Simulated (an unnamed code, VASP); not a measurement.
## One calculation of P, two programs

```
P
1.0
     4.27290    0.00000    0.00000
     0.00000    4.27290    0.00000
     0.00000    0.00000    4.24666
P
1
Direct
  0.00000 0.00000 0.00000
```

Change from the starting cell: strain +0.000 along x and y, -0.030 along z, atoms carried along.

Alike in both runs: task single point; functional PBEsol; dispersion D3(BJ); k mesh 12 × 12 × 12; occupations gaussian, width 0.15 eV; no spin polarisation.

|  | VASP | unnamed code |
| --- | --- | --- |
| version | VASP 6.6.1 | unnamed code |
| potentials or method | VASP PAW PBE potentials, release 64 (P) | scalar-relativistic, plane waves, PAW |
| plane-wave cutoff (eV) | 520 | 420 |
| valence electrons in the cell | 5 | 5 |

```tsv
	VASP	unnamed code	unnamed code less VASP
gap on the k mesh at the Fermi level (eV)	none	none	-
pressure (GPa)	-4.3	-4.3	+0.01
traceless stress, the component that is largest in VASP (GPa)	-0.07	-0.07	0.000
```

VASP's potentials were made for PBE, not for PBEsol. A gap of «none» marks a metal or a gap that the smearing closes.

How long it took:

|  | VASP | unnamed code |
| --- | --- | --- |
| wall time | not given | 5.5 s |
| run on | 1 core | 1 thread |
| processor | Intel Xeon 6975P-C (Granite Rapids) | Arm Neoverse V2 |
| launch command | `mpirun -np 1 vasp_std > vasp.out` | `dft run input.yaml --threads 1 --pin off --max-ram 2560MiB --backend cpu --events-out ev --progress --plain --runs-dir out` |

Each time is that of a single run on a shared host, so it is rough. A time includes anything else that the run computed. The unnamed code was a development build. These times show the scale of the cost.
